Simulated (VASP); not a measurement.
# CdS (P6_3mc) in VASP: single point with HSE06

Aim: the single point of CdS with HSE06.

Program: VASP 6.6.1. These are calculated values, not measurements. Logs are shortened: lines on timing, memory, paths and dates and some standing lists are left out, and cuts for length are marked.

**1. The cell of the first run**

The structure is hexagonal, space group P6_3mc (No. 186). The conventional cell has a = 4.196 Å, b = 4.196 Å, c = 6.829 Å, α = 90.00°, β = 90.00°, γ = 120.00°. Within 3.4 Å of Cd (site symmetry 3m) lie 4 S at 2.57 Å. Within 3.4 Å of S (site symmetry 3m) lie 4 Cd at 2.57 Å.

**2. Single point, HSE06**

Contents of POSCAR:

```
CdS
1.0
    4.1964359618      0.0000000000      0.0000000000
   -2.0982179809      3.6342201483      0.0000000000
    0.0000000000      0.0000000000      6.8291483493
Cd S
2 2
Direct
    0.6666666667      0.3333333333      0.5002281161
    0.3333333333      0.6666666667      0.0002281161
    0.6666666667      0.3333333333      0.8767718839
    0.3333333333      0.6666666667      0.3767718839
```

Contents of INCAR.step1:

```
ALGO = Normal
EDIFF = 1E-5
ENCUT = 520
GGA = PE
ISIF = 2
ISMEAR = 0
KPAR = 4
LASPH = True
LREAL = False
LWAVE = True
NBANDS = 26
NELM = 100
PREC = Accurate
SIGMA = 0.01
```

Contents of INCAR.step2:

```
ALGO = Normal
EDIFF = 1E-6
ENCUT = 520
GGA = PE
HFSCREEN = 0.2079
ISIF = 2
ISMEAR = 0
ISTART = 1
KPAR = 4
LASPH = True
LCHARG = True
LHFCALC = True
LREAL = False
LVHAR = True
LWAVE = False
NBANDS = 26
NELM = 100
PREC = Accurate
PRECFOCK = Normal
SIGMA = 0.01
```

Contents of KPOINTS:

```
k-points
0
Gamma
  6 6 4
```

Potentials or basis: VASP PAW PBE potentials, release 64 (Cd, S).

On the command line:

```
$ cat potpaw_PBE.64/Cd/POTCAR potpaw_PBE.64/S/POTCAR > POTCAR
$ cp INCAR.step1 INCAR
$ mpirun -np 4 vasp_std > vasp.out
$ cp INCAR.step2 INCAR
$ mpirun -np 4 vasp_std > vasp.out
```

OUTCAR:

```text
EDIFF = 1E-6
   ENCUT = 520
   GGA = PE
   HFSCREEN = 0.2079
   ISIF = 2
   ISMEAR = 0
   ISTART = 1
   LASPH = True
   LHFCALC = True
   LREAL = False
   NELM = 100
   PREC = Accurate
   PRECFOCK = Normal

 ion  position               nearest neighbor table
   1  0.667  0.333  0.500-   4 2.57   4 2.57   4 2.57   3 2.57
   2  0.333  0.667  0.000-   3 2.57   3 2.57   3 2.57   4 2.57
   3  0.667  0.333  0.877-   2 2.57   2 2.57   2 2.57   1 2.57
   4  0.333  0.667  0.377-   1 2.57   1 2.57   1 2.57   2 2.57

  LATTYP: Found a hexagonal cell.
 ALAT       =     4.1964359618
 C/A-ratio  =     1.6273686556

  Lattice vectors:

 A1 = (   4.1964359618,   0.0000000000,   0.0000000000)
 A2 = (  -2.0982179809,   3.6342201483,   0.0000000000)
 A3 = (   0.0000000000,   0.0000000000,   6.8291483493)

Analysis of symmetry for initial positions (statically):
=====================================================================
 Subroutine PRICEL returns:
 Original cell was already a primitive cell.

 Routine SETGRP: Setting up the symmetry group for a
 hexagonal supercell.

 Subroutine GETGRP returns: Found 12 space group operations
 (whereof  6 operations were pure point group operations)
 out of a pool of 24 trial point group operations.

The static configuration has the point symmetry C_3v.
 The point group associated with its full space group is C_6v.

Analysis of symmetry for dynamics (positions and initial velocities):
=====================================================================
 Subroutine PRICEL returns:
 Original cell was already a primitive cell.

 Routine SETGRP: Setting up the symmetry group for a
 hexagonal supercell.

 Subroutine GETGRP returns: Found 12 space group operations
 (whereof  6 operations were pure point group operations)
 out of a pool of 24 trial point group operations.

The dynamic configuration has the point symmetry C_3v.
 The point group associated with its full space group is C_6v.

 Subroutine INISYM returns: Found 12 space group operations
 (whereof  6 operations are pure point group operations),
 and found     1 'primitive' translations

----------------------------------------------------------------------------------------

                                     Primitive cell

  volume of cell :     104.1498

  direct lattice vectors                    reciprocal lattice vectors
     4.196435962  0.000000000  0.000000000     0.238297453  0.137581098  0.000000000
    -2.098217981  3.634220148  0.000000000     0.000000000  0.275162197  0.000000000
     0.000000000  0.000000000  6.829148349     0.000000000  0.000000000  0.146431143

  length of vectors
     4.196435962  4.196435962  6.829148349     0.275162197  0.275162197  0.146431143

  position of ions in fractional coordinates (direct lattice)
     0.666666667  0.333333333  0.500228116
     0.333333333  0.666666667  0.000228116
     0.666666667  0.333333333  0.876771884
     0.333333333  0.666666667  0.376771884

  ion indices of the primitive-cell ions
   primitive index   ion index
                 1           1
                 2           2
                 3           3
                 4           4

----------------------------------------------------------------------------------------

 KPOINTS: k-points

Automatic generation of k-mesh.
 Grid dimensions read from file:
 generate k-points for:    6    6    4

 Generating k-lattice:

  Cartesian coordinates                     Fractional coordinates (reciprocal lattice)
     0.039716242  0.022930183  0.000000000     0.166666667 -0.000000000  0.000000000
     0.000000000  0.045860366  0.000000000     0.000000000  0.166666667  0.000000000
     0.000000000  0.000000000  0.036607786     0.000000000  0.000000000  0.250000000

  Length of vectors
     0.045860366  0.045860366  0.036607786

  Shift w.r.t. Gamma in fractional coordinates (k-lattice)
     0.000000000  0.000000000  0.000000000

 Subroutine IBZKPT returns following result:
 ===========================================

 Found     21 irreducible k-points:

 Following reciprocal coordinates:
            Coordinates               Weight
  0.000000  0.000000  0.000000      1.000000
  0.166667  0.000000  0.000000      6.000000
  0.333333  0.000000  0.000000      6.000000
  0.500000  0.000000  0.000000      3.000000
  0.166667  0.166667  0.000000      6.000000
  0.333333  0.166667  0.000000     12.000000
[... 13 lines left out ...]
  0.333333  0.166667  0.500000     12.000000
  0.333333  0.333333  0.500000      2.000000
   k-points           NKPTS =     21   k-points in BZ     NKDIM =    144   number of bands    NBANDS=     26
   number of dos      NEDOS =    301   number of ions     NIONS =      4
   total plane-waves  NPLWV =  55296
   dimension x,y,z NGX =    32 NGY =   32 NGZ =   54
   dimension x,y,z NGXF=    64 NGYF=   64 NGZF=  108
   ions per type =               2   2
   NGX,Y,Z   is equivalent  to a cutoff of  12.68, 12.68, 13.15 a.u.
   NGXF,Y,Z  is equivalent  to a cutoff of  25.35, 25.35, 26.29 a.u.
 SYSTEM =  unknown system
   PREC   = accura    normal or accurate (medium, high low for compatibility)
   ISTART =      1    job   : 0-new  1-cont  2-samecut
   ICHARG =      0    charge: 1-file 2-atom 10-const
   ISPIN  =      1    spin polarized calculation?
   LNONCOLLINEAR =      F non collinear calculations
   LSORBIT =      F    spin-orbit coupling
   LASPH  =      T    aspherical Exc in radial PAW
   ENCUT  =  520.0 eV  38.22 Ry    6.18 a.u.   7.80  7.80 12.70*2*pi/ulx,y,z
   NELM   =    100;   NELMIN=  2; NELMDL=  0     # of ELM steps
   EDIFF  = 0.1E-05   stopping-criterion for ELM
   LREAL  =      F    real-space projection
   EDIFFG = 0.1E-04   stopping-criterion for IOM
   NSW    =      0    number of steps for IOM
   IBRION =     -1    ionic relax: 0-MD 1-quasi-New 2-CG
   NFREE  =      0    steps in history (QN), initial steepest desc. (CG)
   ISIF   =      2    stress and relaxation
   ISYM   =      3    0-nonsym 1-usesym 2-fastsym
   POTIM  = 0.5000    time-step for ionic-motion
   TEBEG  =    0.0;   TEEND  =   0.0 temperature during run
   PSTRESS=    0.0 pullay stress
   NELECT =      36.0000    total number of electrons
   NUPDOWN=      -1.0000    fix difference up-down
   EMIN   =  10.00;   EMAX   =-10.00  energy-range for DOS
   EFERMI =   0.00;   METHOD = LEGACY
   ISMEAR =     0;   SIGMA  =   0.01  broadening in eV -4-tet -1-fermi 0-gaus
   EFERMI_NEDOS =   21; number of points for ismear=-14 and -15
   IALGO  =     38    algorithm
   IMIX   =      1    mixing-type and parameters
     AMIX     =   0.40;   BMIX     =  1.00
     AMIX_MAG =   1.60;   BMIX_MAG =  1.00
  volume/ion in A,a.u.               =      26.04       175.71
  Fermi-wavevector in a.u.,A,eV,Ry     =   1.148919  2.171143 17.959903  1.320016
  Thomas-Fermi vector in A             =   2.285592
   LORBIT       =      0    0 simple, 1 ext, 2 COOP (PROOUT), +10 PAW based schemes
   GGA     = PE    functional components
   LHFCALC =     T    Hartree Fock is set to
   PRECFOCK=normal    Normal, Fast or Accurate (Low or Medium for compatibility)
   ENCUT4O =  -1.0   cutoff for four orbital integrals eV
   NKREDX  =     1    reduce k-point grid by
   NKREDY  =     1    reduce k-point grid by
   NKREDZ  =     1    reduce k-point grid by
   AEXX    =    0.2500 exact exchange contribution
   HFSCREEN=    0.2079 screening length (either q_TF or 0.3 A-1)
   HFSCREENC=   0.2079 screening length for correlation (either q_TF or 0.3 A-1)
   ENCUTFOCK=  -1.0 apply spherical cutoff to Coloumb kernel
   IVDW    =     0    specifies the selected vdW correction
   LEPSILON=     F    determine dielectric tensor
   LRPA    =     F    only Hartree local field effects (RPA)
 non-spin polarized calculation
 Gauss-broadening in eV      SIGMA  =   0.01
  energy-cutoff  :      520.00
  volume of cell :      104.15
 maximum number of plane-waves:      2838
 NGX is ok and might be reduce to    32

 number of electron      36.0000000 magnetization

 Free energy of the ion-electron system (eV)
  ---------------------------------------------------
  ext. energy  EPLUGINS =         0.00000000
  ---------------------------------------------------
  free energy    TOTEN  =       -15.25014399 eV

  energy without entropy =      -15.25014399  energy(sigma->0) =      -15.25014399

 E-fermi :   0.3776     XC(G=0):  -7.4121

 val. band max:        0.2679360515   @ k =   0.0000   0.0000   0.0000
 cond. band min:       2.3906060599   @ k =   0.0000   0.0000   0.0000
 fundamental gap:      2.1226700084
 Fermi energy:         0.3776116168

 k-point     1 :       0.0000    0.0000    0.0000
  band No.  band energies     occupation
      1     -12.9984      2.00000
      2     -12.5859      2.00000
      3      -8.4218      2.00000
      4      -8.4150      2.00000
      5      -8.4150      2.00000
      6      -8.3397      2.00000
[... 18 lines left out ...]
     25       9.0319      0.00000
     26       9.0358      0.00000

 k-point     2 :       0.1667    0.0000    0.0000
  band No.  band energies     occupation
      1     -12.9063      2.00000
      2     -12.5472      2.00000
      3      -8.3931      2.00000
      4      -8.3818      2.00000
      5      -8.3349      2.00000
      6      -8.2949      2.00000
[... 18 lines left out ...]
     25       8.9231      0.00000
     26       9.6181      0.00000

 k-point     3 :       0.3333    0.0000    0.0000
  band No.  band energies     occupation
      1     -12.7096      2.00000
      2     -12.4827      2.00000
      3      -8.3429      2.00000
      4      -8.3300      2.00000
      5      -8.2103      2.00000
      6      -8.2009      2.00000
[... 485 lines left out ...]
 k-point    20 :       0.3333    0.1667    0.5000
  band No.  band energies     occupation
      1     -12.5220      2.00000
      2     -12.5220      2.00000
      3      -8.2746      2.00000
      4      -8.2746      2.00000
      5      -8.2393      2.00000
      6      -8.2393      2.00000
[... 18 lines left out ...]
     25       9.8942      0.00000
     26       9.8942      0.00000

 k-point    21 :       0.3333    0.3333    0.5000
  band No.  band energies     occupation
      1     -12.4906      2.00000
      2     -12.4906      2.00000
      3      -8.2503      2.00000
      4      -8.2503      2.00000
      5      -8.2373      2.00000
      6      -8.2373      2.00000
[... 18 lines left out ...]
     25      10.6998      0.00000
     26      10.6998      0.00000

------------------------ aborting loop because EDIFF is reached ----------------------------------------

  FORCE on cell =-STRESS in cart. coord.  units (eV):
  Direction    XX          YY          ZZ          XY          YZ          ZX
  --------------------------------------------------------------------------------------
  -------------------------------------------------------------------------------------
  Total       -0.5836157     -0.5836157     -0.6305857      0.0000000      0.0000000      0.0000000
  in kB       -8.9779907     -8.9779907     -9.7005492      0.0000000      0.0000000      0.0000000
  external PRESSURE =      -9.2188435 kB  Pullay stress =       0.0000000 kB

 VOLUME and BASIS-vectors are now :
 -----------------------------------------------------------------------------
  energy-cutoff  :      520.00
  volume of cell :      104.15
      direct lattice vectors                 reciprocal lattice vectors
     4.196435962  0.000000000  0.000000000     0.238297453  0.137581098  0.000000000
    -2.098217981  3.634220148  0.000000000     0.000000000  0.275162197  0.000000000
     0.000000000  0.000000000  6.829148349     0.000000000  0.000000000  0.146431143

 POSITION                                       TOTAL-FORCE (eV/Angst)
 -----------------------------------------------------------------------------------
      2.09822      1.21141      3.41613         0.000000     -0.000000     -0.002887
     -0.00000      2.42281      0.00156        -0.000000      0.000000     -0.002887
      2.09822      1.21141      5.98761        -0.000000      0.000000      0.002887
     -0.00000      2.42281      2.57303         0.000000      0.000000      0.002887
 -----------------------------------------------------------------------------------
    total drift:                               -0.000000     -0.000013     -0.000290

  FREE ENERGIE OF THE ION-ELECTRON SYSTEM (eV)
  ---------------------------------------------------
  free  energy   TOTEN  =       -15.2501439932 eV

  energy  without entropy=      -15.2501439932  energy(sigma->0) =      -15.25014399
```

Wall time 54 min (4 MPI ranks of Intel Xeon 6975P-C (Granite Rapids), shared host); peak memory 0.4 GiB.

Results:

```yaml
Free_energy: -15.2501 eV
Pressure: -0.9 GPa
Band_gap_on_the_k_mesh: 2.12 eV
```

Forces in eV/Å, atoms in the order of the input:
```
Cd   0.000  0.000 -0.003
Cd   0.000  0.000 -0.003
S    0.000  0.000  0.003
S    0.000  0.000  0.003
```

Levels at points of the mesh, in eV from the valence-band top:
```tsv
k point	band 14	band 15	band 16	band 17	band 18	band 19	band 20	band 21	band 22	band 23
(0.00, 0.00, 0.00)	-0.75	-0.75	-0.04	0.00	0.00	2.12	3.81	7.63	7.63	7.94
(0.50, 0.00, 0.00)	-3.54	-2.62	-1.85	-1.27	-0.75	4.74	4.91	6.09	7.50	8.16
(0.00, 0.00, 0.50)	-2.48	-0.39	-0.39	-0.39	-0.39	3.82	3.82	7.26	7.26	7.98
(0.50, 0.00, 0.50)	-4.17	-1.33	-1.33	-1.31	-1.31	4.48	4.48	6.45	6.45	9.00
```

Caveat: the PAW data sets were made with another functional, which shifts forces and pressure a little.
